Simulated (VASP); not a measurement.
A run of VASP 6.6.1 is set up as follows.

File INCAR:

```
PREC = Accurate ; ENCUT = 520
EDIFF = 1E-7 ; ISMEAR = 0
SIGMA = 0.1 ; LREAL = False
LASPH = True ; NELM = 60
ALGO = Normal ; ISIF = 2
LWAVE = False ; LCHARG = False
GGA = PE ; NBANDS = 20
```

Contents of KPOINTS:

```
Automatic mesh
0
Gamma
  16 16 16
```

File POSCAR:

```
TaC3
1.0
    2.7668239260      0.0000000000      0.0000000000
    0.0000000000      1.6400156898      4.2264382003
    0.0000000000     -1.6400156898      4.2264382003
Ta C
1 3
Direct
    0.0000000000      0.6142042330      0.6142042330
    0.5000000000      0.1446365611      0.1446365611
    0.0000000000      0.8799040528      0.8799040528
    0.5000000000      0.9625679758      0.9625679758
```

Potentials or basis: VASP PAW PBE potentials, release 64 (Ta_pv, C).

The run is started by

```sh
$ cat potpaw_PBE.64/Ta_pv/POTCAR potpaw_PBE.64/C/POTCAR > POTCAR
$ mpirun -np 1 vasp_std > vasp.out
```

(1) Predict the pressure.

(2) What does it give for the largest force?

(3) Estimate the band gap on the k mesh.

Results:

(1) 0.6 GPa.

(2) 0.041 eV/Å.

(3) zero (an odd number of electrons rules out a gap without spin polarisation).

Caveat: spin-orbit coupling is left out, which moves the levels of the heavy elements; an odd number of electrons without spin polarisation forces a metal; a magnetic or distorted state may lie lower.

Cost: the PBE single point behind this (4 atoms in its input) took 14 min (wall time) on one MPI rank of Intel Xeon Platinum 8259CL (Skylake/Cascade Lake). The host was shared with other jobs.
